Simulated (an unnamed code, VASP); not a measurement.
**InPd: VASP beside the unnamed code**

```
In Pd
1.0
     3.30495    0.00000    0.00000
     0.00000    3.30495    0.00000
     0.00000    0.00000    3.30495
In Pd
1 1
Direct
  0.50000 0.50000 0.50000
  0.00000 0.00000 0.00000
```

Alike in both runs: functional PBE; k mesh 6 × 6 × 6; occupations gaussian, width 0.1 eV; no spin polarisation.

The unnamed code relaxed the structure, and its values are those at the end. VASP's run is a single point on that final structure, the one shown.

|  | VASP | unnamed code |
| --- | --- | --- |
| version | VASP 6.6.1 | unnamed code |
| potentials or method | VASP PAW PBE potentials, release 64 (In_d, Pd), cutoff 500 eV | scalar-relativistic, plane waves, PAW |
| valence electrons in the cell | 23 | 31 |

```tsv
	VASP	unnamed code	unnamed code less VASP
gap on the k mesh at the Fermi level (eV)	none	none	-
pressure (GPa)	0.3	0.2	-0.08
```

A gap of «none» marks a metal or a gap that the smearing closes. VASP's potentials hold 23 valence electrons a cell and the unnamed code's 31, so a difference there can come from the potentials and not from the codes.
